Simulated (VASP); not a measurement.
# LuCu4Ag (F-43m) in VASP: single point with PBE

Aim: the single point of LuCu4Ag with PBE.

Everything below comes from runs of VASP 6.6.1. Logs are shortened: lines on timing, memory, paths and dates and some standing lists are left out, and cuts for length are marked.

## 1. The cell of the first run

It takes space group F-43m (No. 216, cubic). The conventional cell has a = 7.090 Å, b = 7.090 Å, c = 7.090 Å, α = 90.00°, β = 90.00°, γ = 90.00°. Cu (site symmetry 3m) has 6 Cu at 2.49 to 2.52 Å and 3 Ag at 2.94 Å and 3 Lu at 2.94 Å within 3.3 Å. Within 3.9 Å of Ag (site symmetry -43m) lie 12 Cu at 2.94 Å and 4 Lu at 3.07 Å. Within 3.9 Å of Lu (site symmetry -43m) lie 12 Cu at 2.94 Å and 4 Ag at 3.07 Å.

## 2. Single point, PBE

The input, POSCAR:

```
LuCu4Ag
1.0
    0.0000000000      3.5451180000      3.5451180000
    3.5451180000      0.0000000000      3.5451180000
    3.5451180000      3.5451180000      0.0000000000
Cu Ag Lu
4 1 1
Direct
    0.3741300000      0.3741300000      0.3741300000
    0.8776100000      0.3741300000      0.3741300000
    0.3741300000      0.3741300000      0.8776100000
    0.3741300000      0.8776100000      0.3741300000
    0.0000000000      0.0000000000      0.0000000000
    0.7500000000      0.7500000000      0.7500000000
```

The input, INCAR.step1:

```
ALGO     = Normal         # electronic algorithm
EDIFF    = 1E-7           # SCF threshold, eV
ENCUT    = 520            # plane-wave cutoff, eV
GGA      = PE             # functional
ISIF     = 2              # what is computed and relaxed
ISMEAR   = 1              # smearing method
LASPH    = T              # aspherical terms in the spheres
LCHARG   = T              # write CHGCAR
LMAXMIX  = 4              # l up to which the mixer works
LREAL    = F              # projectors in reciprocal space
LWAVE    = F              # write WAVECAR
NBANDS   = 49             # bands
NELM     = 60             # most SCF steps
PREC     = Accurate       # precision mode
SIGMA    = 0.0946         # smearing width, eV
```

The input, KPOINTS.step1:

```
k-points
0
Gamma
  8 8 8
```

The input, INCAR.step2:

```
ALGO     = Normal         # electronic algorithm
EDIFF    = 1E-7           # SCF threshold, eV
ENCUT    = 520            # plane-wave cutoff, eV
GGA      = PE             # functional
ICHARG   = 11             # starting density
ISIF     = 2              # what is computed and relaxed
ISMEAR   = -5             # smearing method
LASPH    = T              # aspherical terms in the spheres
LCHARG   = F              # write CHGCAR
LMAXMIX  = 4              # l up to which the mixer works
LORBIT   = 10             # projections on sites
LREAL    = F              # projectors in reciprocal space
LWAVE    = F              # write WAVECAR
NBANDS   = 49             # bands
NEDOS    = 2001           # points of the DOS
NELM     = 60             # most SCF steps
PREC     = Accurate       # precision mode
SIGMA    = 0.0946         # smearing width, eV
```

The input, KPOINTS.step2:

```
k-points
0
Gamma
  12 12 12
```

Potentials or basis: VASP PAW PBE potentials, release 64 (Cu, Ag, Lu).

Run with:

```bash
> cat potpaw_PBE.64/Cu/POTCAR potpaw_PBE.64/Ag/POTCAR potpaw_PBE.64/Lu/POTCAR > POTCAR
> cp INCAR.step1 INCAR
> cp KPOINTS.step1 KPOINTS
> mpirun -np 1 vasp_std > vasp.out
> cp INCAR.step2 INCAR
> cp KPOINTS.step2 KPOINTS
> mpirun -np 1 vasp_std > vasp.out
```

OUTCAR:

```text
EDIFF = 1E-7
   ENCUT = 520
   GGA = PE
   ICHARG = 11
   ISIF = 2
   ISMEAR = -5
   LASPH = T
   LORBIT = 10
   LREAL = F
   NELM = 60
   PREC = Accurate

 ion  position               nearest neighbor table
   1  0.374  0.374  0.374-   2 2.49   3 2.49   4 2.49   2 2.52   4 2.52   3 2.52   5 2.94   5 2.94
                             5 2.94   6 2.94   6 2.94   6 2.94
   2  0.878  0.374  0.374-   1 2.49   3 2.49   4 2.49   4 2.52   3 2.52   1 2.52   5 2.94   5 2.94
                             5 2.94   6 2.94   6 2.94   6 2.94
   3  0.374  0.374  0.878-   1 2.49   2 2.49   4 2.49   4 2.52   2 2.52   1 2.52   5 2.94   5 2.94
                             5 2.94   6 2.94   6 2.94   6 2.94
   4  0.374  0.878  0.374-   1 2.49   2 2.49   3 2.49   2 2.52   3 2.52   1 2.52   5 2.94   5 2.94
                             5 2.94   6 2.94   6 2.94   6 2.94
   5  0.000  0.000  0.000-   2 2.94   3 2.94   4 2.94   1 2.94   2 2.94   4 2.94   1 2.94   2 2.94
                             3 2.94   1 2.94   3 2.94   4 2.94   6 3.07   6 3.07   6 3.07   6 3.07
   6  0.750  0.750  0.750-   1 2.94   3 2.94   4 2.94   1 2.94   2 2.94   3 2.94   1 2.94   2 2.94
                             4 2.94   2 2.94   3 2.94   4 2.94   5 3.07   5 3.07   5 3.07   5 3.07

  LATTYP: Found a face centered cubic cell.
 ALAT       =     7.0902360000

  Lattice vectors:

 A1 = (   0.0000000000,   3.5451180000,   3.5451180000)
 A2 = (   3.5451180000,   0.0000000000,   3.5451180000)
 A3 = (   3.5451180000,   3.5451180000,   0.0000000000)

Analysis of symmetry for initial positions (statically):
=====================================================================
 Subroutine PRICEL returns:
 Original cell was already a primitive cell.

 Routine SETGRP: Setting up the symmetry group for a
 face centered cubic supercell.

 Subroutine GETGRP returns: Found 24 space group operations
 (whereof 24 operations were pure point group operations)
 out of a pool of 48 trial point group operations.

The static configuration has the point symmetry T_d .

Analysis of symmetry for dynamics (positions and initial velocities):
=====================================================================
 Subroutine PRICEL returns:
 Original cell was already a primitive cell.

 Routine SETGRP: Setting up the symmetry group for a
 face centered cubic supercell.

 Subroutine GETGRP returns: Found 24 space group operations
 (whereof 24 operations were pure point group operations)
 out of a pool of 48 trial point group operations.

The dynamic configuration has the point symmetry T_d .

 Subroutine INISYM returns: Found 24 space group operations
[... 124 lines left out ...]
   IALGO  =     38    algorithm
   IMIX   =      4    mixing-type and parameters
     AMIX     =   0.40;   BMIX     =  1.00
     AMIX_MAG =   1.60;   BMIX_MAG =  1.00
  volume/ion in A,a.u.               =      14.85       100.22
  Fermi-wavevector in a.u.,A,eV,Ry     =   1.579298  2.984441 33.935416  2.494183
  Thomas-Fermi vector in A             =   2.679699
   LORBIT       =     10    0 simple, 1 ext, 2 COOP (PROOUT), +10 PAW based schemes
   GGA     = PE    functional components
   LHFCALC =     F    Hartree Fock is set to
   AEXX    =    0.0000 exact exchange contribution
   IVDW    =     0    specifies the selected vdW correction
   LEPSILON=     F    determine dielectric tensor
   LRPA    =     F    only Hartree local field effects (RPA)
 non-spin polarized calculation
 Fermi weights with tetrahedron method with Bloechl corrections
  energy-cutoff  :      520.00
  volume of cell :       89.11
 maximum number of plane-waves:      2424
 NGX is ok and might be reduce to    40

 number of electron      80.0000024 magnetization

 Free energy of the ion-electron system (eV)
  ---------------------------------------------------
  ext. energy  EPLUGINS =         0.00000000
  ---------------------------------------------------
  free energy    TOTEN  =       -23.52610857 eV

  energy without entropy =      -23.52610857  energy(sigma->0) =      -23.52610857

 E-fermi :   6.5151     XC(G=0): -12.2969

 val. band max:        6.5751879443   @ k =  -0.3333   0.2500   0.0000
 cond. band min:       6.4470403350   @ k =   0.4167   0.2500   0.0000
 fundamental gap:     -0.1281476093
 Fermi energy:         6.5150932849

 k-point     1 :       0.0000    0.0000    0.0000
  band No.  band energies     occupation
      1     -49.5820      2.00000
      2     -20.2777      2.00000
      3     -20.2777      2.00000
      4     -20.2777      2.00000
      5      -1.9709      2.00000
      6       1.3383      2.00000
[... 1237 lines left out ...]
     48      14.1394      0.00000
     49      14.1555      0.00000

 [... further k-points ...]

------------------------ aborting loop because EDIFF is reached ----------------------------------------

  FORCE on cell =-STRESS in cart. coord.  units (eV):
  Direction    XX          YY          ZZ          XY          YZ          ZX
  --------------------------------------------------------------------------------------
  -------------------------------------------------------------------------------------
  Total       -1.1316716     -1.1316716     -1.1316716      0.0000000      0.0000000     -0.0000000
  in kB      -20.3473992    -20.3473992    -20.3473992      0.0000000      0.0000000     -0.0000000
  external PRESSURE =     -20.3473992 kB  Pullay stress =       0.0000000 kB

 VOLUME and BASIS-vectors are now :
 -----------------------------------------------------------------------------
  energy-cutoff  :      520.00
  volume of cell :       89.11
      direct lattice vectors                 reciprocal lattice vectors
     0.000000000  3.545118000  3.545118000    -0.141039029  0.141039029  0.141039029
     3.545118000  0.000000000  3.545118000     0.141039029 -0.141039029  0.141039029
     3.545118000  3.545118000  0.000000000     0.141039029  0.141039029 -0.141039029

 POSITION                                       TOTAL-FORCE (eV/Angst)
 -----------------------------------------------------------------------------------
      2.65267      2.65267      2.65267         0.031236      0.031236      0.031236
      2.65267      4.43757      4.43757         0.031236     -0.031236     -0.031236
      4.43757      4.43757      2.65267        -0.031236     -0.031236      0.031236
      4.43757      2.65267      4.43757        -0.031236      0.031236     -0.031236
      0.00000      0.00000      0.00000        -0.000000     -0.000000     -0.000000
      5.31768      5.31768      5.31768        -0.000000     -0.000000     -0.000000
 -----------------------------------------------------------------------------------
    total drift:                               -0.000000     -0.000000      0.000001

  FREE ENERGIE OF THE ION-ELECTRON SYSTEM (eV)
  ---------------------------------------------------
  free  energy   TOTEN  =       -23.5261085716 eV

  energy  without entropy=      -23.5261085716  energy(sigma->0) =      -23.52610857

 total charge

# of ion       s       p       d       f       tot
--------------------------------------------------
    1        0.479   0.376   9.147   0.000  10.001
    2        0.479   0.376   9.147   0.000  10.001
    3        0.479   0.376   9.147   0.000  10.001
    4        0.479   0.376   9.147   0.000  10.001
    5        0.456   0.355   9.068   0.000   9.879
    6        2.281   6.082   0.827  13.993  23.183
--------------------------------------------------
tot          4.651   7.942  46.482  13.993  73.068
```

It took 11 min on 1 thread of Intel Xeon 8481C, shared host; peak memory 0.45 GiB.

Results:

- Valence electrons inside the program's atomic spheres: Cu 10.00; Ag 9.88; Lu 23.18

Levels at points of the mesh, in eV from the Fermi level:
| k point | band 37 | band 38 | band 39 | band 40 | band 41 | band 42 | band 43 | band 44 |
| --- | --- | --- | --- | --- | --- | --- | --- | --- |
| (0.00, 0.00, 0.00) | -1.63 | -0.38 | -0.38 | -0.38 | -0.12 | 1.45 | 1.45 | 3.79 |
| (0.50, 0.00, 0.00) | -2.29 | -1.63 | -0.10 | 0.11 | 0.11 | 2.01 | 2.01 | 2.65 |
| (0.50, 0.50, 0.00) | -2.33 | -2.26 | -1.37 | -0.09 | -0.09 | 0.51 | 2.48 | 3.18 |

Caveat: spin-orbit coupling is left out, which moves the levels of the heavy elements.
